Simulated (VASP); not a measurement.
Crystal: Mn.

```
Mn
1.0
     4.04933    0.00000    0.00000
    -2.02467    3.50682    0.00000
     0.00000    0.00000    2.48224
Mn
3
Direct
  0.00000 0.00000 0.00000
  0.33333 0.66667 0.50000
  0.66667 0.33333 0.50000
```

This isn't the form of Mn at room conditions, which is a 58-atom cubic cell.

* Program: VASP 6.6.1
* Task: relaxation of cell and atoms
* Functional: PBE
* Potentials or basis: VASP PAW PBE potentials, release 64 (Mn_pv)
* Cutoff: 600 eV
* k mesh: 9 × 9 × 13
* Occupations: fermi-dirac, width 0.1 eV
* Spin: no spin polarisation

At the start: pressure -19.4 GPa; volume 11.75 Å³/atom.

Task: Where does the relaxation end?

Result: Over 9 steps the energy falls by 67.0 meV/atom and the volume is 10.79 Å³/atom (-8.2 %); space group P6/mmm (No. 191, to 0.1 Å) before and after.

The path:
| step | energy change (eV) | largest force (eV/Å) | pressure (GPa) | volume (Å³) |
| --- | --- | --- | --- | --- |
| 1 | 0.0000 | 0.0000 | -19.37 | 35.25 |
| 2 | 0.3021 | 0.0000 | 46.56 | 28.48 |
| 3 | -0.1972 | 0.0000 | -0.51 | 32.41 |
| 4 | -0.1975 | 0.0000 | 0.17 | 32.33 |
| 5 | -0.1974 | 0.0000 | 0.67 | 32.28 |
| 6 | -0.2008 | 0.0000 | 0.46 | 32.31 |
| 7 | -0.2008 | 0.0000 | 0.46 | 32.31 |
| 8 | -0.2008 | 0.0000 | -0.62 | 32.44 |
| 9 | -0.2009 | 0.0000 | 0.01 | 32.37 |

Final structure:
```
Mn
1.0
     3.90634    0.00000    0.00000
    -1.95317    3.38299    0.00000
     0.00000    0.00000    2.44911
Mn
3
Direct
  0.00000 0.00000 0.00000
  0.33333 0.66667 0.50000
  0.66667 0.33333 0.50000
```

Caveat: the highest band is partly filled, so the run has too few bands; the run has no spin polarisation.

Run time: the PBE cell relaxation behind this (3 atoms in its input) took 7.6 min (wall time) on one MPI rank of Intel Xeon Platinum 8259CL (Skylake/Cascade Lake). Command: `mpirun -np 1 vasp_std > vasp.out`. The host was shared, so the time is rough.
